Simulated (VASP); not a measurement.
# Ir (Pm-3m) in VASP: further runs

Runs on Ir. Level: PBE. Tasks: single point.

Program: VASP 6.6.1. These are calculated values, not measurements. Logs are shortened: lines on timing, memory, paths and dates and some standing lists are left out, and cuts for length are marked.

### Step 1. The cell of the first run

Symmetry: Pm-3m, No. 221, cubic system. Conventional cell: a = 2.573 Å, b = 2.573 Å, c = 2.573 Å, α = 90.00°, β = 90.00°, γ = 90.00°. Within 3.4 Å of Ir (site symmetry m-3m) lie 6 Ir at 2.57 Å.

This isn't the form of Ir at room conditions, which is fcc.

### Step 2. Single point, PBE, non-collinear spin, zero start, spin-orbit coupling

INCAR reads:

```
SYSTEM = Ir
PREC = Accurate
ENCUT = 500
EDIFF = 1E-6
ISMEAR = -1
SIGMA = 0.1
LREAL = .FALSE.
LASPH = .TRUE.
NELM = 200
ALGO = Normal
ISIF = 2
LWAVE = .FALSE.
LCHARG = .FALSE.
LNONCOLLINEAR = .TRUE.
MAGMOM = 0 0 0
LORBIT = 11
LSORBIT = .TRUE.
GGA_COMPAT = .FALSE.
LORBMOM = .TRUE.
LMAXMIX = 4
GGA = PE
NBANDS = 20
```

KPOINTS reads:

```
Automatic mesh
0
G
  12 12 12
  0 0 0
```

POSCAR reads:

```
Ir
1.0
    2.5725744357      0.0000000000      0.0000000000
    0.0000000000      2.5725744357      0.0000000000
    0.0000000000      0.0000000000      2.5725744357
Ir
1
Direct
    0.0000000000      0.0000000000      0.0000000000
```

Potentials or basis: VASP PAW PBE potentials, release 64 (Ir).

Started as:

```
$ cat potpaw_PBE.64/Ir/POTCAR > POTCAR
$ mpirun -np 1 vasp_ncl > vasp.out
```

OUTCAR:

```text
SYSTEM = Ir
   PREC = Accurate
   ENCUT = 500
   EDIFF = 1E-6
   ISMEAR = -1
   LREAL = .FALSE.
   LASPH = .TRUE.
   NELM = 200
   ISIF = 2
   LNONCOLLINEAR = .TRUE.
   LORBIT = 11
   LSORBIT = .TRUE.
   GGA = PE

 ion  position               nearest neighbor table
   1  0.000  0.000  0.000-

  LATTYP: Found a simple cubic cell.
 ALAT       =     2.5725744357

  Lattice vectors:

 A1 = (   2.5725744357,   0.0000000000,   0.0000000000)
 A2 = (   0.0000000000,   2.5725744357,   0.0000000000)
 A3 = (   0.0000000000,   0.0000000000,   2.5725744357)

Analysis of symmetry for initial positions (statically):
=====================================================================
 Subroutine PRICEL returns:
 Original cell was already a primitive cell.

 Routine SETGRP: Setting up the symmetry group for a
 simple cubic supercell.

 Subroutine GETGRP returns: Found 48 space group operations
 (whereof 48 operations were pure point group operations)
 out of a pool of 48 trial point group operations.

The static configuration has the point symmetry O_h .

Analysis of symmetry for dynamics (positions and initial velocities):
=====================================================================
 Subroutine PRICEL returns:
 Original cell was already a primitive cell.

 Routine SETGRP: Setting up the symmetry group for a
 simple cubic supercell.

 Subroutine GETGRP returns: Found 48 space group operations
 (whereof 48 operations were pure point group operations)
 out of a pool of 48 trial point group operations.

The dynamic configuration has the point symmetry O_h .

Analysis of structural, dynamic, and magnetic symmetry:
=====================================================================
 Subroutine PRICEL returns:
 Original cell was already a primitive cell.

 Routine SETGRP: Setting up the symmetry group for a
 simple cubic supercell.

 Subroutine GETGRP returns: Found 48 space group operations
 (whereof 48 operations were pure point group operations)
 out of a pool of 48 trial point group operations.

The overall configuration has the point symmetry O_h .

 Subroutine INISYM returns: Found 48 space group operations
 (whereof 48 operations are pure point group operations),
 and found     1 'primitive' translations

----------------------------------------------------------------------------------------

                                     Primitive cell

  volume of cell :      17.0257

  direct lattice vectors                    reciprocal lattice vectors
     2.572574436  0.000000000  0.000000000     0.388715672  0.000000000  0.000000000
     0.000000000  2.572574436  0.000000000     0.000000000  0.388715672  0.000000000
     0.000000000  0.000000000  2.572574436     0.000000000  0.000000000  0.388715672

  length of vectors
     2.572574436  2.572574436  2.572574436     0.388715672  0.388715672  0.388715672

  position of ions in fractional coordinates (direct lattice)
     0.000000000  0.000000000  0.000000000

  ion indices of the primitive-cell ions
   primitive index   ion index
                 1           1

----------------------------------------------------------------------------------------

 KPOINTS: Automatic mesh

Automatic generation of k-mesh.
 Grid dimensions read from file:
 generate k-points for:   12   12   12

 Generating k-lattice:

  Cartesian coordinates                     Fractional coordinates (reciprocal lattice)
     0.032392973  0.000000000  0.000000000     0.083333333  0.000000000  0.000000000
     0.000000000  0.032392973  0.000000000     0.000000000  0.083333333  0.000000000
     0.000000000  0.000000000  0.032392973     0.000000000  0.000000000  0.083333333

  Length of vectors
     0.032392973  0.032392973  0.032392973

  Shift w.r.t. Gamma in fractional coordinates (k-lattice)
     0.000000000  0.000000000  0.000000000
[... 40 lines left out ...]
   NGXF,Y,Z  is equivalent  to a cutoff of  25.85, 25.85, 25.85 a.u.
 SYSTEM =  Ir
   PREC   = accura    normal or accurate (medium, high low for compatibility)
   ISTART =      0    job   : 0-new  1-cont  2-samecut
   ICHARG =      2    charge: 1-file 2-atom 10-const
   ISPIN  =      1    spin polarized calculation?
   LNONCOLLINEAR =      T non collinear calculations
   LSORBIT =      T    spin-orbit coupling
   LASPH  =      T    aspherical Exc in radial PAW
   ENCUT  =  500.0 eV  36.75 Ry    6.06 a.u.   4.69  4.69  4.69*2*pi/ulx,y,z
   NELM   =    200;   NELMIN=  2; NELMDL= -5     # of ELM steps
   EDIFF  = 0.1E-05   stopping-criterion for ELM
   LREAL  =      F    real-space projection
   EDIFFG = 0.1E-04   stopping-criterion for IOM
   NSW    =      0    number of steps for IOM
   IBRION =     -1    ionic relax: 0-MD 1-quasi-New 2-CG
   NFREE  =      0    steps in history (QN), initial steepest desc. (CG)
   ISIF   =      2    stress and relaxation
   ISYM   =      2    0-nonsym 1-usesym 2-fastsym
   POTIM  = 0.5000    time-step for ionic-motion
   TEBEG  =    0.0;   TEEND  =   0.0 temperature during run
   PSTRESS=    0.0 pullay stress
   NELECT =       9.0000    total number of electrons
   NUPDOWN=      -1.0000    fix difference up-down
   EMIN   =  10.00;   EMAX   =-10.00  energy-range for DOS
   EFERMI =   0.00;   METHOD = LEGACY
   ISMEAR =    -1;   SIGMA  =   0.10  broadening in eV -4-tet -1-fermi 0-gaus
   EFERMI_NEDOS =   21; number of points for ismear=-14 and -15
   IALGO  =     38    algorithm
   IMIX   =      4    mixing-type and parameters
     AMIX     =   0.40;   BMIX     =  1.00
     AMIX_MAG =   1.60;   BMIX_MAG =  1.00
  volume/ion in A,a.u.               =      17.03       114.89
  Fermi-wavevector in a.u.,A,eV,Ry     =   1.323694  2.501420 23.839676  1.752167
  Thomas-Fermi vector in A             =   2.453284
   LORBIT       =     11    0 simple, 1 ext, 2 COOP (PROOUT), +10 PAW based schemes
   GGA     = PE    functional components
   LHFCALC =     F    Hartree Fock is set to
   AEXX    =    0.0000 exact exchange contribution
   IVDW    =     0    specifies the selected vdW correction
   LEPSILON=     F    determine dielectric tensor
   LRPA    =     F    only Hartree local field effects (RPA)
  energy-cutoff  :      500.00
  volume of cell :       17.03
 maximum number of plane-waves:       898
 NGX is ok and might be reduce to    20

 number of electron       9.0000000 magnetization       0.0000000      0.0000000      0.0000000

 number of electron       8.9999999 magnetization       0.0000000     -0.0000000      0.0000000

 number of electron       8.9999999 magnetization      -0.0000000      0.0000000     -0.0000000

 Free energy of the ion-electron system (eV)
  ---------------------------------------------------
  ext. energy  EPLUGINS =         0.00000000
  ---------------------------------------------------
  free energy    TOTEN  =        -8.30532479 eV

  energy without entropy =       -8.25067586  energy(sigma->0) =       -8.27800032

 E-fermi :   7.4752     XC(G=0): -12.7400

 val. band max:        7.4643044968   @ k =   0.5000   0.3333   0.0833
 cond. band min:       7.4817482730   @ k =   0.1667   0.1667   0.0833
 fundamental gap:      0.0174437761
 Fermi energy:         7.4752410059

 k-point     1 :       0.0000    0.0000    0.0000
  band No.  band energies     occupation
      1      -1.6677      1.00000
      2      -1.6677      1.00000
      3       1.4347      1.00000
      4       1.4347      1.00000
      5       1.4347      1.00000
      6       1.4347      1.00000
[... 541 lines left out ...]
     19      28.6719      0.00000
     20      28.6719      0.00000

 [... further k-points ...]
[... 5 lines left out ...]
  --------------------------------------------------------------------------------------
  -------------------------------------------------------------------------------------
  Total        0.1519936      0.1519936      0.1519936     -0.0000000     -0.0000000      0.0000000
  in kB       14.3031592     14.3031592     14.3031592     -0.0000000     -0.0000000      0.0000000
  external PRESSURE =      14.3031592 kB  Pullay stress =       0.0000000 kB

 VOLUME and BASIS-vectors are now :
 -----------------------------------------------------------------------------
  energy-cutoff  :      500.00
  volume of cell :       17.03
      direct lattice vectors                 reciprocal lattice vectors
     2.572574436  0.000000000  0.000000000     0.388715672  0.000000000  0.000000000
     0.000000000  2.572574436  0.000000000     0.000000000  0.388715672  0.000000000
     0.000000000  0.000000000  2.572574436     0.000000000  0.000000000  0.388715672

 POSITION                                       TOTAL-FORCE (eV/Angst)
 -----------------------------------------------------------------------------------
      0.00000      0.00000      0.00000         0.000000      0.000000      0.000000
 -----------------------------------------------------------------------------------
    total drift:                                0.000000      0.000000      0.000000

  FREE ENERGIE OF THE ION-ELECTRON SYSTEM (eV)
  ---------------------------------------------------
  free  energy   TOTEN  =        -8.3053247853 eV

  energy  without entropy=       -8.2506758557  energy(sigma->0) =       -8.27800032

 orbital moment (x)

 # of ion     p       d       tot
 ----------------------------------------
  1         0.000  -0.000  -0.000
 ----------------------------------------
            0.000  -0.000  -0.000

 orbital moment (y)

 # of ion     p       d       tot
 ----------------------------------------
  1         0.000   0.000   0.000
 ----------------------------------------
            0.000   0.000   0.000

 orbital moment (z)

 # of ion     p       d       tot
 ----------------------------------------
  1         0.000   0.000   0.000
 ----------------------------------------
            0.000   0.000   0.000

 Spin-Orbit-Coupling matrix elements

 Ion:    1  E_soc:     -0.8680984
 l=   1
     0.0000000    -0.0338598    -0.0338598
    -0.0338598     0.0000000    -0.0338598
    -0.0338598    -0.0338598     0.0000000
 l=   2
     0.0000000    -0.0353312     0.0000000    -0.0353312    -0.0754921
    -0.0353312     0.0000000    -0.0566190    -0.0353312    -0.0188730
     0.0000000    -0.0566190     0.0000000    -0.0566190     0.0000000
    -0.0353312    -0.0353312    -0.0566190     0.0000000    -0.0188730
    -0.0754921    -0.0188730     0.0000000    -0.0188730     0.0000000
 l=   3
     0.0000000     0.0000000     0.0000000     0.0000000     0.0000000     0.0000000     0.0000000
     0.0000000     0.0000000     0.0000000     0.0000000     0.0000000     0.0000000     0.0000000
     0.0000000     0.0000000     0.0000000     0.0000000     0.0000000     0.0000000     0.0000000
     0.0000000     0.0000000     0.0000000     0.0000000     0.0000000     0.0000000     0.0000000
     0.0000000     0.0000000     0.0000000     0.0000000     0.0000000     0.0000000     0.0000000
     0.0000000     0.0000000     0.0000000     0.0000000     0.0000000     0.0000000     0.0000000
     0.0000000     0.0000000     0.0000000     0.0000000     0.0000000     0.0000000     0.0000000

 total charge

# of ion       s       p       d       tot
------------------------------------------
    1        0.724   0.539   6.985   8.249

 magnetization (x)

# of ion       s       p       d       tot
------------------------------------------
    1        0.000   0.000   0.000   0.000

 magnetization (y)

# of ion       s       p       d       tot
------------------------------------------
    1        0.000  -0.000   0.000  -0.000

 magnetization (z)

# of ion       s       p       d       tot
------------------------------------------
    1       -0.000  -0.000   0.000  -0.000
```

Run time: 54 s. Hardware: 1 thread of Intel Xeon 8481C, shared host; peak memory 0.19 GiB.

Results:

```yaml
Free_energy: -8.3053 eV
Pressure: 1.4 GPa
Net_moment: 0.00 μB per cell
Valence_electrons_inside_the_program's_atomic_spheres: Ir 8.25
```

Moments on the atoms (μB; x, y, z):
```
Ir  0.00 0.00 0.00
```

### Step 3. Single point, PBE (17.71 Å³/atom)

This run uses another cell than the first one, of 17.71 Å³/atom.

INCAR reads:

```
PREC = Accurate
ENCUT = 500
EDIFF = 1E-6
ISMEAR = -1
SIGMA = 0.1
LREAL = False
LASPH = True
NELM = 120
ALGO = Normal
ISIF = 2
LWAVE = False
LCHARG = False
GGA = PE
NBANDS = 10
GGA_COMPAT = False
```

KPOINTS reads:

```
regular mesh
0
Gamma
  20 20 20
```

POSCAR reads:

```
Ir
1.0
    2.6064279815      0.0000000000      0.0000000000
    0.0000000000      2.6064279815      0.0000000000
    0.0000000000      0.0000000000      2.6064279815
Ir
1
Direct
    0.0000000000      0.0000000000      0.0000000000
```

Potentials or basis: VASP PAW PBE potentials, release 64 (Ir).

Started as:

```
$ cat potpaw_PBE.64/Ir/POTCAR > POTCAR
$ mpirun -np 1 vasp_std > vasp.out
```

OUTCAR:

```text
PREC = Accurate
   ENCUT = 500
   EDIFF = 1E-6
   ISMEAR = -1
   LREAL = False
   LASPH = True
   NELM = 120
   ISIF = 2
   GGA = PE

 ion  position               nearest neighbor table
   1  0.000  0.000  0.000-

  LATTYP: Found a simple cubic cell.
 ALAT       =     2.6064279815

  Lattice vectors:

 A1 = (   2.6064279815,   0.0000000000,   0.0000000000)
 A2 = (   0.0000000000,   2.6064279815,   0.0000000000)
 A3 = (   0.0000000000,   0.0000000000,   2.6064279815)

Analysis of symmetry for initial positions (statically):
=====================================================================
 Subroutine PRICEL returns:
 Original cell was already a primitive cell.

 Routine SETGRP: Setting up the symmetry group for a
 simple cubic supercell.

 Subroutine GETGRP returns: Found 48 space group operations
 (whereof 48 operations were pure point group operations)
 out of a pool of 48 trial point group operations.

[... 163 lines left out ...]
 cond. band min:       6.8519597796   @ k =   0.3500   0.3000   0.0000
 fundamental gap:      0.0102827021
 Fermi energy:         6.8437632341

 k-point     1 :       0.0000    0.0000    0.0000
  band No.  band energies     occupation
      1      -1.8734      2.00000
      2       1.2613      2.00000
      3       1.2613      2.00000
      4       8.0305      0.00001
      5       8.0305      0.00001
      6       8.0305      0.00001
      7      22.1593      0.00000
      8      22.1593      0.00000
      9      22.1593      0.00000
     10      27.8719      0.00000
[... 287 lines left out ...]
 k-point    24 :       0.2000    0.1000    0.0000
  band No.  band energies     occupation
      1      -0.5504      2.00000
      2       1.7026      2.00000
      3       2.5125      2.00000
      4       6.6755      1.68660
      5       7.0434      0.23922
      6       7.8355      0.00010
      7      18.0183      0.00000
      8      22.0983      0.00000
      9      24.6445      0.00000
     10      27.0922      0.00000

 [... further k-points ...]

------------------------ aborting loop because EDIFF is reached ----------------------------------------

  FORCE on cell =-STRESS in cart. coord.  units (eV):
  Direction    XX          YY          ZZ          XY          YZ          ZX
  --------------------------------------------------------------------------------------
  -------------------------------------------------------------------------------------
  Total       -0.9805472     -0.9805472     -0.9805472      0.0000000      0.0000000     -0.0000000
  in kB      -88.7241569    -88.7241569    -88.7241569      0.0000000      0.0000000     -0.0000000
  external PRESSURE =     -88.7241569 kB  Pullay stress =       0.0000000 kB

 VOLUME and BASIS-vectors are now :
 -----------------------------------------------------------------------------
  energy-cutoff  :      500.00
  volume of cell :       17.71
      direct lattice vectors                 reciprocal lattice vectors
     2.606427981  0.000000000  0.000000000     0.383666845  0.000000000  0.000000000
     0.000000000  2.606427981  0.000000000     0.000000000  0.383666845  0.000000000
     0.000000000  0.000000000  2.606427981     0.000000000  0.000000000  0.383666845

 POSITION                                       TOTAL-FORCE (eV/Angst)
 -----------------------------------------------------------------------------------
      0.00000      0.00000      0.00000         0.000000      0.000000      0.000000
 -----------------------------------------------------------------------------------
    total drift:                                0.000000      0.000000      0.000000

  FREE ENERGIE OF THE ION-ELECTRON SYSTEM (eV)
  ---------------------------------------------------
  free  energy   TOTEN  =        -7.8670545121 eV

  energy  without entropy=       -7.8143090396  energy(sigma->0) =       -7.84068178
```

Run time: 36 s. Hardware: 1 thread of Intel Xeon 8481C, shared host; peak memory 0.16 GiB.

Results:

```
Free energy            : -7.8671 eV
Pressure               : -8.9 GPa
Band gap on the k mesh : zero (an odd number of electrons rules out a gap without spin polarisation)
```

Caveat: the cell stands under tension; spin-orbit coupling is left out, which moves the levels of the heavy elements.
